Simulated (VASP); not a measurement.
# LiGeH3 (P4/mbm) in VASP: a series of runs

LiGeH3 is run at these levels: PBE; tasks: single point, relaxation of cell and atoms.

Program: VASP 6.6.1. These are calculated values, not measurements. Logs are shortened: lines on timing, memory, paths and dates and some standing lists are left out, and cuts for length are marked.

**1. The cell of the first run**

The structure is tetragonal, space group P4/mbm (No. 127). Conventional cell: a = 5.083 Å, b = 5.083 Å, c = 4.136 Å, α = 90.00°, β = 90.00°, γ = 90.00°. Within 3.3 Å of Li (site symmetry mmm) lie 12 H at 2.40 to 3.15 Å and 8 Ge at 3.28 Å. Within 2.5 Å of Ge (site symmetry 4/m) lie 6 H at 1.89 to 2.07 Å. H (site symmetry m2m) has 2 Ge at 1.89 Å and 2 Li at 2.40 Å and 1 H at 2.44 Å within 2.5 Å. Within 2.9 Å of H (site symmetry 4/m) lie 2 Ge at 2.07 Å and 4 Li at 2.54 Å and 8 H at 2.80 Å.

**2. Single point, PBE**

INCAR reads:

```
SYSTEM = LiGeH3
PREC     = Accurate       ! precision mode
ENCUT    = 520            ! plane-wave cutoff, eV
EDIFF    = 1E-6           ! SCF threshold, eV
ISMEAR   = 0              ! smearing method
SIGMA    = 0.1            ! smearing width, eV
LREAL    = .FALSE.        ! projectors in reciprocal space
LASPH    = .TRUE.         ! aspherical terms in the spheres
NELM     = 100            ! most SCF steps
ALGO     = Normal         ! electronic algorithm
ISIF     = 2              ! what is computed and relaxed
LWAVE    = .FALSE.        ! write WAVECAR
LCHARG   = .FALSE.        ! write CHGCAR
GGA      = PE             ! functional
NBANDS   = 31             ! bands
```

KPOINTS reads:

```
Automatic mesh
0
G
  4 4 4
  0 0 0
```

POSCAR reads:

```
LiGeH3
1.0
    5.0827574769      0.0000000000      0.0000000000
    0.0000000000      5.0827574769      0.0000000000
    0.0000000000      0.0000000000      4.1361699440
Li Ge H
2 2 6
Direct
    0.0000000000      0.5000000000      0.5000000000
    0.5000000000      0.0000000000      0.5000000000
    0.5000000000      0.5000000000      0.0000000000
    0.0000000000      0.0000000000      0.0000000000
    0.8304777035      0.3304777035      0.0000000000
    0.6695222965      0.8304777035      0.0000000000
    0.5000000000      0.5000000000      0.5000000000
    0.1695222965      0.6695222965      0.0000000000
    0.3304777035      0.1695222965      0.0000000000
    0.0000000000      0.0000000000      0.5000000000
```

Potentials or basis: VASP PAW PBE potentials, release 64 (Li_sv, Ge_d, H).

The run is started by

```console
$ cat potpaw_PBE.64/Li_sv/POTCAR potpaw_PBE.64/Ge_d/POTCAR potpaw_PBE.64/H/POTCAR > POTCAR
$ mpirun -np 1 vasp_std > vasp.out
```

OUTCAR:

```text
SYSTEM = LiGeH3
   PREC = Accurate
   ENCUT = 520
   EDIFF = 1E-6
   ISMEAR = 0
   LREAL = .FALSE.
   LASPH = .TRUE.
   NELM = 100
   ISIF = 2
   GGA = PE

 ion  position               nearest neighbor table
   1  0.000  0.500  0.500-
   2  0.500  0.000  0.500-
   3  0.500  0.500  0.000-   5 1.89   6 1.89   8 1.89   9 1.89
   4  0.000  0.000  0.000-   5 1.89   6 1.89   8 1.89   9 1.89
   5  0.830  0.330  0.000-   3 1.89   4 1.89
   6  0.670  0.830  0.000-   3 1.89   4 1.89
   7  0.500  0.500  0.500-
   8  0.170  0.670  0.000-   3 1.89   4 1.89
   9  0.330  0.170  0.000-   3 1.89   4 1.89
  10  0.000  0.000  0.500-

  LATTYP: Found a simple tetragonal cell.
 ALAT       =     5.0827574769
 C/A-ratio  =     0.8137649618

  Lattice vectors:

 A1 = (   5.0827574769,   0.0000000000,   0.0000000000)
 A2 = (   0.0000000000,   5.0827574769,   0.0000000000)
 A3 = (   0.0000000000,   0.0000000000,   4.1361699440)

Analysis of symmetry for initial positions (statically):
=====================================================================
 Subroutine PRICEL returns:
 Original cell was already a primitive cell.

 Routine SETGRP: Setting up the symmetry group for a
 simple tetragonal supercell.

 Subroutine GETGRP returns: Found 16 space group operations
 (whereof  8 operations were pure point group operations)
 out of a pool of 16 trial point group operations.

The static configuration has the point symmetry C_4h.
 The point group associated with its full space group is D_4h.

Analysis of symmetry for dynamics (positions and initial velocities):
=====================================================================
 Subroutine PRICEL returns:
 Original cell was already a primitive cell.

 Routine SETGRP: Setting up the symmetry group for a
 simple tetragonal supercell.

 Subroutine GETGRP returns: Found 16 space group operations
 (whereof  8 operations were pure point group operations)
 out of a pool of 16 trial point group operations.

The dynamic configuration has the point symmetry C_4h.
 The point group associated with its full space group is D_4h.

 Subroutine INISYM returns: Found 16 space group operations
 (whereof  8 operations are pure point group operations),
 and found     1 'primitive' translations

----------------------------------------------------------------------------------------

                                     Primitive cell

  volume of cell :     106.8556

  direct lattice vectors                    reciprocal lattice vectors
     5.082757477  0.000000000  0.000000000     0.196743599  0.000000000  0.000000000
     0.000000000  5.082757477  0.000000000     0.000000000  0.196743599  0.000000000
     0.000000000  0.000000000  4.136169944     0.000000000  0.000000000  0.241769563

  length of vectors
     5.082757477  5.082757477  4.136169944     0.196743599  0.196743599  0.241769563

  position of ions in fractional coordinates (direct lattice)
     0.000000000  0.500000000  0.500000000
     0.500000000  0.000000000  0.500000000
     0.500000000  0.500000000  0.000000000
     0.000000000  0.000000000  0.000000000
     0.830477704  0.330477704  0.000000000
     0.669522296  0.830477704  0.000000000
     0.500000000  0.500000000  0.500000000
     0.169522296  0.669522296  0.000000000
     0.330477704  0.169522296  0.000000000
     0.000000000  0.000000000  0.500000000

  ion indices of the primitive-cell ions
   primitive index   ion index
                 1           1
                 2           2
                 3           3
                 4           4
                 5           5
                 6           6
                 7           7
                 8           8
                 9           9
                10          10

----------------------------------------------------------------------------------------

 KPOINTS: Automatic mesh

Automatic generation of k-mesh.
 Grid dimensions read from file:
 generate k-points for:    4    4    4

 Generating k-lattice:

  Cartesian coordinates                     Fractional coordinates (reciprocal lattice)
     0.049185900  0.000000000  0.000000000     0.250000000  0.000000000  0.000000000
     0.000000000  0.049185900  0.000000000     0.000000000  0.250000000  0.000000000
     0.000000000  0.000000000  0.060442391     0.000000000  0.000000000  0.250000000

  Length of vectors
     0.049185900  0.049185900  0.060442391

  Shift w.r.t. Gamma in fractional coordinates (k-lattice)
     0.000000000  0.000000000  0.000000000

 Subroutine IBZKPT returns following result:
 ===========================================

 Found     18 irreducible k-points:

 Following reciprocal coordinates:
            Coordinates               Weight
  0.000000  0.000000  0.000000      1.000000
  0.250000  0.000000  0.000000      4.000000
  0.500000  0.000000  0.000000      2.000000
  0.250000  0.250000  0.000000      4.000000
  0.500000  0.250000  0.000000      4.000000
  0.500000  0.500000  0.000000      1.000000
[... 10 lines left out ...]
  0.500000  0.250000  0.500000      4.000000
  0.500000  0.500000  0.500000      1.000000
   k-points           NKPTS =     18   k-points in BZ     NKDIM =     18   number of bands    NBANDS=     31
   number of dos      NEDOS =    301   number of ions     NIONS =     10
   total plane-waves  NPLWV =  51200
   dimension x,y,z NGX =    40 NGY =   40 NGZ =   32
   dimension x,y,z NGXF=    80 NGYF=   80 NGZF=   64
   ions per type =               2   2   6
   NGX,Y,Z   is equivalent  to a cutoff of  13.08, 13.08, 12.86 a.u.
   NGXF,Y,Z  is equivalent  to a cutoff of  26.17, 26.17, 25.72 a.u.
 SYSTEM =  LiGeH3
   PREC   = accura    normal or accurate (medium, high low for compatibility)
   ISTART =      0    job   : 0-new  1-cont  2-samecut
   ICHARG =      2    charge: 1-file 2-atom 10-const
   ISPIN  =      1    spin polarized calculation?
   LNONCOLLINEAR =      F non collinear calculations
   LSORBIT =      F    spin-orbit coupling
   LASPH  =      T    aspherical Exc in radial PAW
   ENCUT  =  520.0 eV  38.22 Ry    6.18 a.u.   9.45  9.45  7.69*2*pi/ulx,y,z
   NELM   =    100;   NELMIN=  2; NELMDL= -5     # of ELM steps
   EDIFF  = 0.1E-05   stopping-criterion for ELM
   LREAL  =      F    real-space projection
   EDIFFG = 0.1E-04   stopping-criterion for IOM
   NSW    =      0    number of steps for IOM
   IBRION =     -1    ionic relax: 0-MD 1-quasi-New 2-CG
   NFREE  =      0    steps in history (QN), initial steepest desc. (CG)
   ISIF   =      2    stress and relaxation
   ISYM   =      2    0-nonsym 1-usesym 2-fastsym
   POTIM  = 0.5000    time-step for ionic-motion
   TEBEG  =    0.0;   TEEND  =   0.0 temperature during run
   PSTRESS=    0.0 pullay stress
   NELECT =      40.0000    total number of electrons
   NUPDOWN=      -1.0000    fix difference up-down
   EMIN   =  10.00;   EMAX   =-10.00  energy-range for DOS
   EFERMI =   0.00;   METHOD = LEGACY
   ISMEAR =     0;   SIGMA  =   0.10  broadening in eV -4-tet -1-fermi 0-gaus
   EFERMI_NEDOS =   21; number of points for ismear=-14 and -15
   IALGO  =     38    algorithm
   IMIX   =      4    mixing-type and parameters
     AMIX     =   0.40;   BMIX     =  1.00
     AMIX_MAG =   1.60;   BMIX_MAG =  1.00
  volume/ion in A,a.u.               =      10.69        72.11
  Fermi-wavevector in a.u.,A,eV,Ry     =   1.179856  2.229605 18.940138  1.392061
  Thomas-Fermi vector in A             =   2.316159
   LORBIT       =      0    0 simple, 1 ext, 2 COOP (PROOUT), +10 PAW based schemes
   GGA     = PE    functional components
   LHFCALC =     F    Hartree Fock is set to
   AEXX    =    0.0000 exact exchange contribution
   IVDW    =     0    specifies the selected vdW correction
   LEPSILON=     F    determine dielectric tensor
   LRPA    =     F    only Hartree local field effects (RPA)
 non-spin polarized calculation
 Gauss-broadening in eV      SIGMA  =   0.10
  energy-cutoff  :      520.00
  volume of cell :      106.86
 maximum number of plane-waves:      2899
 NGX is ok and might be reduce to    40

 number of electron      39.9999994 magnetization

 Free energy of the ion-electron system (eV)
  ---------------------------------------------------
  ext. energy  EPLUGINS =         0.00000000
  ---------------------------------------------------
  free energy    TOTEN  =       -30.79918664 eV

  energy without entropy =      -30.78956271  energy(sigma->0) =      -30.79437467

 E-fermi :   3.2207     XC(G=0):  -8.8286

 val. band max:        3.1035091033   @ k =   0.5000   0.0000   0.0000
 cond. band min:       3.2648059549   @ k =   0.2500   0.2500   0.0000
 fundamental gap:      0.1612968516
 Fermi energy:         3.2207483947

 k-point     1 :       0.0000    0.0000    0.0000
  band No.  band energies     occupation
      1     -44.9746      2.00000
      2     -44.9731      2.00000
      3     -21.5798      2.00000
      4     -21.5732      2.00000
      5     -21.5570      2.00000
      6     -21.5481      2.00000
[... 23 lines left out ...]
     30      10.4115      0.00000
     31      11.4600      0.00000

 k-point     2 :       0.2500    0.0000    0.0000
  band No.  band energies     occupation
      1     -44.9744      2.00000
      2     -44.9733      2.00000
      3     -21.5737      2.00000
      4     -21.5707      2.00000
      5     -21.5593      2.00000
      6     -21.5474      2.00000
[... 23 lines left out ...]
     30      10.3014      0.00000
     31      10.7365      0.00000

 k-point     3 :       0.5000    0.0000    0.0000
  band No.  band energies     occupation
      1     -44.9738      2.00000
      2     -44.9738      2.00000
      3     -21.5649      2.00000
      4     -21.5649      2.00000
      5     -21.5592      2.00000
      6     -21.5592      2.00000
[... 499 lines left out ...]
     30      10.6203      0.00000
     31      11.2633      0.00000

 k-point    18 :       0.5000    0.5000    0.5000
  band No.  band energies     occupation
      1     -44.9737      2.00000
      2     -44.9737      2.00000
      3     -21.5699      2.00000
      4     -21.5699      2.00000
      5     -21.5499      2.00000
      6     -21.5499      2.00000
[... 23 lines left out ...]
     30      11.2268      0.00000
     31      11.4242      0.00000

------------------------ aborting loop because EDIFF is reached ----------------------------------------

  FORCE on cell =-STRESS in cart. coord.  units (eV):
  Direction    XX          YY          ZZ          XY          YZ          ZX
  --------------------------------------------------------------------------------------
  -------------------------------------------------------------------------------------
  Total       -0.1760114     -0.1760114     -0.2168819      0.0000000      0.0000000      0.0000000
  in kB       -2.6390897     -2.6390897     -3.2518965      0.0000000      0.0000000      0.0000000
  external PRESSURE =      -2.8433586 kB  Pullay stress =       0.0000000 kB

 VOLUME and BASIS-vectors are now :
 -----------------------------------------------------------------------------
  energy-cutoff  :      520.00
  volume of cell :      106.86
      direct lattice vectors                 reciprocal lattice vectors
     5.082757477  0.000000000  0.000000000     0.196743599  0.000000000  0.000000000
     0.000000000  5.082757477  0.000000000     0.000000000  0.196743599  0.000000000
     0.000000000  0.000000000  4.136169944     0.000000000  0.000000000  0.241769563

 POSITION                                       TOTAL-FORCE (eV/Angst)
 -----------------------------------------------------------------------------------
      0.00000      2.54138      2.06808         0.000000      0.000000      0.000000
      2.54138      0.00000      2.06808         0.000000      0.000000      0.000000
      2.54138      2.54138      0.00000         0.000000      0.000000      0.000000
      0.00000      0.00000      0.00000         0.000000      0.000000      0.000000
      4.22112      1.67974      0.00000         0.000426      0.000426     -0.000000
      3.40302      4.22112      0.00000        -0.000426      0.000426      0.000000
      2.54138      2.54138      2.06808         0.000000      0.000000      0.000000
      0.86164      3.40302      0.00000        -0.000426     -0.000426      0.000000
      1.67974      0.86164      0.00000         0.000426     -0.000426     -0.000000
      0.00000      0.00000      2.06808         0.000000      0.000000      0.000000
 -----------------------------------------------------------------------------------
    total drift:                               -0.000000     -0.000000     -0.000000

  FREE ENERGIE OF THE ION-ELECTRON SYSTEM (eV)
  ---------------------------------------------------
  free  energy   TOTEN  =       -30.7991866396 eV

  energy  without entropy=      -30.7895627057  energy(sigma->0) =      -30.79437467
```

It took 31 s on 1 thread of AMD EPYC 9R45 (Zen 5), shared host; peak memory 0.2 GiB.

What came out:

```yaml
Free_energy: -30.7992 eV
Band_gap_on_the_k_mesh: zero (bands 20 and 21 overlap by 1.66 eV)
```

Levels at points of the mesh, in eV from the Fermi level:
```
           k point  band 17  band 18  band 19  band 20  band 21  band 22  band 23  band 24
(0.00, 0.00, 0.00)    -3.53    -3.12    -1.22    -0.36     0.23     0.23     1.29     1.86
(0.50, 0.00, 0.00)    -4.15    -4.15    -1.09    -1.09    -0.12    -0.12     2.82     2.82
(0.50, 0.50, 0.00)    -2.37    -2.37     0.24     0.24     1.44     1.44     1.86     1.86
(0.00, 0.00, 0.50)    -5.82    -5.15    -3.48     1.00     1.00     1.11     1.11     1.47
(0.50, 0.00, 0.50)    -4.81    -4.81    -3.01    -3.01     2.26     2.26     2.50     2.50
(0.50, 0.50, 0.50)    -6.02    -6.02     0.49     0.49     0.92     0.92     2.32     2.32
```

Caveat: the k points lie up to 0.38 Å⁻¹ apart, too coarse for converged energies and pressures of a metal; the cutoff is under 1.25 times the usual one of these potentials, so pressure, stress and relaxed cells hold a basis-set (Pulay) error.

(Continued in part 2 of 2.)

The gap in the log of VASP goes by the Fermi energy; the results here count the filled bands.